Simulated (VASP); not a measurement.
# FeBiO3 (R3c) in VASP: further runs

FeBiO3 is run at these levels: PBE+U; tasks: single point.

Program: VASP 6.6.1. These are calculated values, not measurements. Logs are shortened: lines on timing, memory, paths and dates and some standing lists are left out, and cuts for length are marked.

## Step 1: The cell of the first run

Symmetry: R3c, No. 161, trigonal system. The conventional cell has a = 5.638 Å, b = 5.638 Å, c = 14.129 Å, α = 90.00°, β = 90.00°, γ = 120.00°. Within 2.6 Å of Fe (site symmetry 3) lie 6 O at 1.98 to 2.15 Å. Within 3.7 Å of Bi (site symmetry 3) lie 12 O at 2.31 to 3.51 Å and 7 Fe at 3.11 to 3.62 Å. Within 2.6 Å of O (site symmetry 1) lie 2 Fe at 1.98 to 2.15 Å and 2 Bi at 2.31 to 2.51 Å.

## Step 2: Single point, PBE+U, collinear spin, antiferromagnetic start

File INCAR:

```
  ALGO = Normal
  EDIFF = 1E-6
  ENCUT = 600
  GGA = PE
  GGA_COMPAT = False
  ISIF = 2
  ISMEAR = 0
  ISPIN = 2
  LASPH = True
  LCHARG = False
  LDAU = True
  LDAUJ = 0 0 0
  LDAUL = 2 -1 -1
  LDAUPRINT = 1
  LDAUTYPE = 2
  LDAUU = 4 0 0
  LMAXMIX = 4
  LORBIT = 11
  LREAL = False
  LWAVE = False
  MAGMOM = 4.19 -4.19 0 0 0 0 0 0 0 0
  NBANDS = 56
  NELM = 200
  PREC = Accurate
  SIGMA = 0.05
```

File KPOINTS:

```
k-points
0
Gamma
  4 4 4
```

File POSCAR:

```
FeBiO3
1.0
    2.8188698751      1.6274752813      4.7095957644
   -2.8188698751      1.6274752813      4.7095957644
    0.0000000000     -3.2549505622      4.7095957645
Fe Bi O
2 2 6
Direct
    0.2221513759      0.2221513759      0.2221513759
    0.7221514160      0.7221514160      0.7221514160
    0.0017422192      0.0017422192      0.0017422192
    0.5017423399      0.5017423399      0.5017423399
    0.3899795373      0.5345213982      0.9357050948
    0.9357050948      0.3899795373      0.5345213982
    0.5345213982      0.9357050948      0.3899795373
    0.4357047580      0.0345218686      0.8899799922
    0.0345218686      0.8899799922      0.4357047580
    0.8899799922      0.4357047580      0.0345218686
```

Potentials or basis: VASP PAW PBE potentials, release 64 (Fe, Bi_d, O).

Run with:

```console
cat potpaw_PBE.64/Fe/POTCAR potpaw_PBE.64/Bi_d/POTCAR potpaw_PBE.64/O/POTCAR > POTCAR
mpirun -np 1 vasp_std > vasp.out
```

OUTCAR:

```text
EDIFF = 1E-6
   ENCUT = 600
   GGA = PE
   ISIF = 2
   ISMEAR = 0
   ISPIN = 2
   LASPH = True
   LORBIT = 11
   LREAL = False
   NELM = 200
   PREC = Accurate

 ion  position               nearest neighbor table
   1  0.222  0.222  0.222-   5 1.98   6 1.98   7 1.98   8 2.15   9 2.15  10 2.15   3 3.11   4 3.34
                             4 3.34   4 3.34
   2  0.722  0.722  0.722-   9 1.98  10 1.98   8 1.98   7 2.15   5 2.15   6 2.15   4 3.11   3 3.34
                             3 3.34   3 3.34
   3  0.002  0.002  0.002-   9 2.31   8 2.31  10 2.31   6 2.51   7 2.51   5 2.51   1 3.11   2 3.34
                             2 3.34   2 3.34
   4  0.502  0.502  0.502-   5 2.31   7 2.31   6 2.31  10 2.51   8 2.51   9 2.51   2 3.11   1 3.34
                             1 3.34   1 3.34
   5  0.390  0.535  0.936-   1 1.98   2 2.15   4 2.31   3 2.51
   6  0.936  0.390  0.535-   1 1.98   2 2.15   4 2.31   3 2.51
   7  0.535  0.936  0.390-   1 1.98   2 2.15   4 2.31   3 2.51
   8  0.436  0.035  0.890-   2 1.98   1 2.15   3 2.31   4 2.51
   9  0.035  0.890  0.436-   2 1.98   1 2.15   3 2.31   4 2.51
  10  0.890  0.436  0.035-   2 1.98   1 2.15   3 2.31   4 2.51

  LATTYP: Found a trigonal (rhomboedric) cell.
 ALAT       =     5.7249450153
 COS(alpha) =     0.5151164924

  Lattice vectors:

 A1 = (   2.8188698751,   1.6274752813,   4.7095957644)
 A2 = (  -2.8188698751,   1.6274752813,   4.7095957644)
 A3 = (   0.0000000000,  -3.2549505622,   4.7095957645)

Analysis of symmetry for initial positions (statically):
=====================================================================
 Subroutine PRICEL returns:
 Original cell was already a primitive cell.

 Routine SETGRP: Setting up the symmetry group for a
 trigonal (rhombohedral) supercell.

 Subroutine GETGRP returns: Found  6 space group operations
 (whereof  3 operations were pure point group operations)
 out of a pool of 12 trial point group operations.

The static configuration has the point symmetry C_3 .
 The point group associated with its full space group is C_3v.

Analysis of symmetry for dynamics (positions and initial velocities):
=====================================================================
 Subroutine PRICEL returns:
 Original cell was already a primitive cell.

 Routine SETGRP: Setting up the symmetry group for a
 trigonal (rhombohedral) supercell.

 Subroutine GETGRP returns: Found  6 space group operations
 (whereof  3 operations were pure point group operations)
 out of a pool of 12 trial point group operations.

The dynamic configuration has the point symmetry C_3 .
 The point group associated with its full space group is C_3v.

Analysis of structural, dynamic, and magnetic symmetry:
=====================================================================
 Subroutine PRICEL returns:
 Original cell was already a primitive cell.

 Routine SETGRP: Setting up the symmetry group for a
 trigonal (rhombohedral) supercell.

 Subroutine GETGRP returns: Found  6 space group operations
 (whereof  3 operations were pure point group operations)
 out of a pool of 12 trial point group operations.

The overall configuration has the point symmetry C_3 .
 The point group associated with its full space group is C_3v.

 Subroutine INISYM returns: Found  6 space group operations
 (whereof  3 operations are pure point group operations),
 and found     1 'primitive' translations

----------------------------------------------------------------------------------------

                                     Primitive cell

  volume of cell :     129.6356

  direct lattice vectors                    reciprocal lattice vectors
     2.818869875  1.627475281  4.709595764     0.177376049  0.102408109  0.070777483
    -2.818869875  1.627475281  4.709595764    -0.177376049  0.102408109  0.070777483
     0.000000000 -3.254950562  4.709595765     0.000000000 -0.204816219  0.070777483

  length of vectors
     5.724945015  5.724945015  5.724945015     0.216700567  0.216700567  0.216700567
[... 151 lines left out ...]
  o =  0.0926  v =  0.0000  0.0000  0.0000  0.0000  0.0000 -0.6808 -0.1047  0.0000 -0.6136  0.3860      0.0000  0.0000  0.0000  0.0000  0.0000  0.0000  0.0000  0.0000  0.0000  0.0000
  o =  0.0942  v =  0.0000  0.0000  0.0000  0.0000  0.0000  0.0000 -0.0000  1.0000  0.0000 -0.0000      0.0000  0.0000  0.0000  0.0000  0.0000  0.0000  0.0000  0.0000  0.0000  0.0000
  o =  0.2836  v =  0.0000  0.0000  0.0000  0.0000  0.0000 -0.5258  0.7427 -0.0000  0.2470 -0.3332      0.0000  0.0000  0.0000  0.0000  0.0000  0.0000  0.0000  0.0000  0.0000  0.0000
  o =  0.2836  v =  0.0000  0.0000  0.0000  0.0000  0.0000  0.3332  0.2470  0.0000 -0.7427 -0.5258      0.0000  0.0000  0.0000  0.0000  0.0000  0.0000  0.0000  0.0000  0.0000  0.0000
  o =  0.9766  v = -0.0000  0.0000  1.0000 -0.0000  0.0000  0.0000  0.0000  0.0000  0.0000  0.0000      0.0000  0.0000  0.0000  0.0000  0.0000  0.0000  0.0000  0.0000  0.0000  0.0000
  o =  0.9768  v = -0.3746 -0.6104  0.0000  0.1010 -0.6905  0.0000  0.0000  0.0000  0.0000  0.0000      0.0000  0.0000  0.0000  0.0000  0.0000  0.0000  0.0000  0.0000  0.0000  0.0000
  o =  0.9768  v =  0.6905  0.1010  0.0000  0.6104 -0.3746  0.0000  0.0000  0.0000  0.0000  0.0000      0.0000  0.0000  0.0000  0.0000  0.0000  0.0000  0.0000  0.0000  0.0000  0.0000
  o =  1.0274  v = -0.5120  0.7473  0.0000  0.2423 -0.3474  0.0000  0.0000  0.0000  0.0000  0.0000      0.0000  0.0000  0.0000  0.0000  0.0000  0.0000  0.0000  0.0000  0.0000  0.0000
  o =  1.0274  v =  0.3474  0.2423  0.0000 -0.7473 -0.5120  0.0000  0.0000  0.0000  0.0000  0.0000      0.0000  0.0000  0.0000  0.0000  0.0000  0.0000  0.0000  0.0000  0.0000  0.0000

atom =   2  type =  1  l = 2

 onsite density matrix

spin component  1

  0.1666  0.0589 -0.0000 -0.0721 -0.0000
  0.0589  0.2096 -0.0000 -0.0000 -0.0721
 -0.0000 -0.0000  0.0942  0.0000 -0.0000
 -0.0721 -0.0000  0.0000  0.2096 -0.0589
 -0.0000 -0.0721 -0.0000 -0.0589  0.1666

spin component  2

  0.9962  0.0151 -0.0000 -0.0194 -0.0000
  0.0151  1.0080  0.0000 -0.0000 -0.0194
 -0.0000  0.0000  0.9766  0.0000 -0.0000
 -0.0194 -0.0000  0.0000  1.0080 -0.0151
 -0.0000 -0.0194 -0.0000 -0.0151  0.9962

 occupancies and eigenvectors

  o =  0.0926  v =  0.3860 -0.6136 -0.0000 -0.1047 -0.6808  0.0000  0.0000  0.0000  0.0000  0.0000      0.0000  0.0000  0.0000  0.0000  0.0000  0.0000  0.0000  0.0000  0.0000  0.0000
  o =  0.0926  v = -0.6808  0.1047 -0.0000 -0.6136 -0.3860  0.0000  0.0000  0.0000  0.0000  0.0000      0.0000  0.0000  0.0000  0.0000  0.0000  0.0000  0.0000  0.0000  0.0000  0.0000
  o =  0.0942  v = -0.0000 -0.0000  1.0000 -0.0000 -0.0000  0.0000  0.0000  0.0000  0.0000  0.0000      0.0000  0.0000  0.0000  0.0000  0.0000  0.0000  0.0000  0.0000  0.0000  0.0000
  o =  0.2836  v = -0.5257 -0.7427  0.0000  0.2469  0.3333  0.0000  0.0000  0.0000  0.0000  0.0000      0.0000  0.0000  0.0000  0.0000  0.0000  0.0000  0.0000  0.0000  0.0000  0.0000
  o =  0.2836  v =  0.3333 -0.2469 -0.0000 -0.7427  0.5257  0.0000  0.0000  0.0000  0.0000  0.0000      0.0000  0.0000  0.0000  0.0000  0.0000  0.0000  0.0000  0.0000  0.0000  0.0000
  o =  0.9766  v =  0.0000  0.0000  0.0000  0.0000  0.0000  0.0000  0.0000  1.0000  0.0000  0.0000      0.0000  0.0000  0.0000  0.0000  0.0000  0.0000  0.0000  0.0000  0.0000  0.0000
  o =  0.9768  v =  0.0000  0.0000  0.0000  0.0000  0.0000 -0.3746  0.6104 -0.0000  0.1010  0.6905      0.0000  0.0000  0.0000  0.0000  0.0000  0.0000  0.0000  0.0000  0.0000  0.0000
  o =  0.9768  v =  0.0000  0.0000  0.0000  0.0000  0.0000  0.6905 -0.1010 -0.0000  0.6104  0.3746      0.0000  0.0000  0.0000  0.0000  0.0000  0.0000  0.0000  0.0000  0.0000  0.0000
  o =  1.0274  v =  0.0000  0.0000  0.0000  0.0000  0.0000 -0.5120 -0.7473 -0.0000  0.2423  0.3474      0.0000  0.0000  0.0000  0.0000  0.0000  0.0000  0.0000  0.0000  0.0000  0.0000
  o =  1.0274  v =  0.0000  0.0000  0.0000  0.0000  0.0000  0.3474 -0.2423 -0.0000 -0.7473  0.5120      0.0000  0.0000  0.0000  0.0000  0.0000  0.0000  0.0000  0.0000  0.0000  0.0000

 number of electron      82.0000001 magnetization      -0.0000000

 Free energy of the ion-electron system (eV)
  ---------------------------------------------------
  ext. energy  EPLUGINS =         0.00000000
  ---------------------------------------------------
  free energy    TOTEN  =       -62.99183761 eV

  energy without entropy =      -62.99183761  energy(sigma->0) =      -62.99183761

 E-fermi :   5.3864     XC(G=0): -11.1082

 val. band max:        5.0617797616   @ k =   0.2500   0.2500   0.0000
 cond. band min:       7.2846433384   @ k =   0.5000   0.5000   0.5000
 fundamental gap:      2.2228635768
 Fermi energy:         5.3863647281

 spin component 1

 k-point     1 :       0.0000    0.0000    0.0000
  band No.  band energies     occupation
      1     -16.9713      1.00000
      2     -16.9713      1.00000
      3     -16.8899      1.00000
      4     -16.8899      1.00000
      5     -16.8815      1.00000
      6     -16.8543      1.00000
[... 717 lines left out ...]
     52      10.7111      0.00000
     53      14.6455      0.00000
 Fermi energy:         5.3863647281

 spin component 2

 k-point     1 :       0.0000    0.0000    0.0000
  band No.  band energies     occupation
      1     -16.9713      1.00000
      2     -16.9713      1.00000
      3     -16.8899      1.00000
      4     -16.8899      1.00000
      5     -16.8815      1.00000
      6     -16.8543      1.00000
[... 717 lines left out ...]
     52      10.7111      0.00000
     53      14.6456      0.00000
 [bands above 53 left out]

------------------------ aborting loop because EDIFF is reached ----------------------------------------

  FORCE on cell =-STRESS in cart. coord.  units (eV):
  Direction    XX          YY          ZZ          XY          YZ          ZX
  --------------------------------------------------------------------------------------
  -------------------------------------------------------------------------------------
  Total       -1.2894937     -1.2894937     -1.1089460      0.0000000     -0.0000000      0.0000000
  in kB      -15.9369605    -15.9369605    -13.7055562      0.0000000     -0.0000000      0.0000000
  external PRESSURE =     -15.1931590 kB  Pullay stress =       0.0000000 kB

 VOLUME and BASIS-vectors are now :
 -----------------------------------------------------------------------------
  energy-cutoff  :      600.00
  volume of cell :      129.64
      direct lattice vectors                 reciprocal lattice vectors
     2.818869875  1.627475281  4.709595764     0.177376049  0.102408109  0.070777483
    -2.818869875  1.627475281  4.709595764    -0.177376049  0.102408109  0.070777483
     0.000000000 -3.254950562  4.709595765     0.000000000 -0.204816219  0.070777483

 POSITION                                       TOTAL-FORCE (eV/Angst)
 -----------------------------------------------------------------------------------
      0.00000      0.00000      3.13873        -0.000000     -0.000000     -0.056433
      0.00000      0.00000     10.20312        -0.000000     -0.000000     -0.056433
      0.00000      0.00000      0.02462        -0.000000     -0.000000     -0.037356
      0.00000      0.00000      7.08901        -0.000000     -0.000000     -0.037356
     -0.40744     -1.54107      8.76082         0.044736     -0.081291      0.031263
      1.53833      0.41768      8.76082         0.048032      0.079388      0.031263
     -1.13088      1.12339      8.76082        -0.092768      0.001903      0.031263
      1.13088     -2.13156      6.40602         0.092768      0.001903      0.031263
     -2.41143      0.08641      6.40602        -0.044736     -0.081291      0.031263
      1.28054      2.04515      6.40602        -0.048032      0.079388      0.031263
 -----------------------------------------------------------------------------------
    total drift:                               -0.000139      0.000000     -0.000209

  FREE ENERGIE OF THE ION-ELECTRON SYSTEM (eV)
  ---------------------------------------------------
  free  energy   TOTEN  =       -62.9918376054 eV

  energy  without entropy=      -62.9918376054  energy(sigma->0) =      -62.99183761

 total charge

# of ion       s       p       d       tot
------------------------------------------
    1        0.361   0.497   5.808   6.666
    2        0.361   0.497   5.808   6.666
    3        1.650   0.845  10.018  12.514
    4        1.650   0.845  10.018  12.514
    5        1.568   3.415   0.000   4.983
    6        1.568   3.415   0.000   4.983
    7        1.568   3.415   0.000   4.983
    8        1.568   3.415   0.000   4.983
    9        1.568   3.415   0.000   4.983
   10        1.568   3.415   0.000   4.983
--------------------------------------------------
tot         13.428  23.174  31.653  68.255

 magnetization (x)

# of ion       s       p       d       tot
------------------------------------------
    1        0.011   0.015   4.134   4.160
    2       -0.011  -0.015  -4.134  -4.160
    3        0.001  -0.004   0.000  -0.002
    4       -0.001   0.004  -0.000   0.002
    5        0.001   0.048   0.000   0.049
    6        0.001   0.048   0.000   0.049
    7        0.001   0.048   0.000   0.049
    8       -0.001  -0.048   0.000  -0.049
    9       -0.001  -0.048   0.000  -0.049
   10       -0.001  -0.048   0.000  -0.049
--------------------------------------------------
tot          0.000   0.000   0.000   0.000
```

Run time: 11 min. Hardware: 1 thread of Intel Xeon 8259CL, shared host; peak memory 0.51 GiB.

Results:

```yaml
Free_energy: -62.9918 eV
Pressure: -1.5 GPa
Largest_force: 0.098 eV/Å
Band_gap_on_the_k_mesh: 2.22 eV (least direct gap 2.24 eV)
Net_moment: 0.00 μB per cell
Site_moments: Fe +4.16, -4.16; Bi -0.00, +0.00; O +0.05, -0.05 (each value once) μB
Valence_electrons_inside_the_program's_atomic_spheres: Fe 6.67; Bi 12.51; O 4.98
```

Forces in eV/Å, atoms in the order of the input:
```
Fe   0.000  0.000 -0.056
Fe   0.000  0.000 -0.056
Bi   0.000  0.000 -0.037
Bi   0.000  0.000 -0.037
O    0.045 -0.081  0.031
O    0.048  0.079  0.031
O   -0.093  0.002  0.031
O    0.093  0.002  0.031
O   -0.045 -0.081  0.031
O   -0.048  0.079  0.031
```

Levels at points of the mesh, in eV from the valence-band top:
Spin up:
```csv
k point,band 37,band 38,band 39,band 40,band 41,band 42,band 43,band 44,band 45,band 46
"(0.00, 0.00, 0.00)",-0.90,-0.73,-0.73,-0.65,-0.40,2.32,2.32,2.35,3.30,3.30
"(0.50, 0.00, 0.00)",-1.19,-0.78,-0.67,-0.41,-0.15,2.27,2.37,2.53,2.94,3.01
"(0.50, 0.50, 0.00)",-1.15,-1.04,-0.81,-0.59,-0.22,2.27,2.36,2.53,2.60,3.26
"(0.50, 0.50, 0.50)",-1.47,-0.39,-0.39,-0.36,-0.02,2.22,2.41,2.41,3.05,3.05
```
Spin down:
```tsv
k point	band 38	band 39	band 40	band 41	band 42	band 43	band 44	band 45
(0.00, 0.00, 0.00)	-0.73	-0.73	-0.65	-0.40	2.32	2.32	2.35	3.30
(0.50, 0.00, 0.00)	-0.78	-0.67	-0.41	-0.15	2.27	2.37	2.53	2.93
(0.50, 0.50, 0.00)	-1.04	-0.81	-0.59	-0.22	2.27	2.36	2.53	2.60
(0.50, 0.50, 0.50)	-0.39	-0.39	-0.36	-0.02	2.22	2.40	2.40	3.05
```

Eigenvalues of the final occupation matrices:
| site | spin | trace | eigenvalues |
| --- | --- | --- | --- |
| site 1 d | 1 | 4.98 | 0.98 0.98 0.98 1.03 1.03 |
| site 1 d | 2 | 0.85 | 0.09 0.09 0.09 0.28 0.28 |
| site 2 d | 1 | 0.85 | 0.09 0.09 0.09 0.28 0.28 |
| site 2 d | 2 | 4.98 | 0.98 0.98 0.98 1.03 1.03 |

Caveat: spin-orbit coupling is left out, which moves the levels of the heavy elements.

[end of part 1 of 2]
